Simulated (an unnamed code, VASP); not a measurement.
## One calculation of B3O, two programs

```
CELL_PARAMETERS angstrom
2.16578 1.25042 3.27254
-2.16578 1.25042 3.27254
0.00000 -2.50083 3.27254
ATOMIC_POSITIONS crystal
B 0.98616 0.51384 0.75000
B 0.75000 0.98616 0.51384
B 0.51384 0.75000 0.98616
B 0.01384 0.48616 0.25000
B 0.25000 0.01384 0.48616
B 0.48616 0.25000 0.01384
O 0.50000 0.50000 0.50000
O 0.00000 0.00000 0.00000
```

Alike in both runs: functional PBE; k mesh 6 × 6 × 6; occupations gaussian, width 0.1 eV; no spin polarisation.

The unnamed code relaxed the structure, and its values are those at the end. VASP's run is a single point on that final structure, the one shown.

|  | VASP | unnamed code |
| --- | --- | --- |
| version | VASP 6.6.1 | unnamed code |
| potentials or method | VASP PAW PBE potentials, release 64 (B, O) | scalar-relativistic, plane waves, PAW |
| plane-wave cutoff (eV) | 600 | 420 |
| valence electrons in the cell | 30 | 30 |

The unnamed code gave:

```
gap on the k mesh at the Fermi level (eV) : none
pressure (GPa)                            : -0.2
rms of the force components (eV/Å)        : 0.002
```

Task: Estimate VASP's values.

Result: gap on the k mesh at the Fermi level (eV): none; pressure (GPa): -0.3; rms of the force components (eV/Å): 0.004.

A gap of «none» marks a metal or a gap that the smearing closes. With one functional, cell and mesh, what is left measures potentials, basis and numerics.

Run times:

|  | unnamed code | VASP |
| --- | --- | --- |
| wall time | 29 s | not given |
| run on | 1 thread | 1 core |
| processor | Arm Neoverse V1 | Intel Xeon 8481C |
| launch command | `dft run input.yaml --threads 1 --pin off --max-ram 2560MiB --backend cpu --events-out ev --progress --plain --runs-dir out` | `mpirun -np 1 vasp_std > vasp.out` |

Each time is that of a single run on a host shared with other jobs, which can slow it. The unnamed code's time covers its whole relaxation, of 10 steps. The unnamed code was a development build.
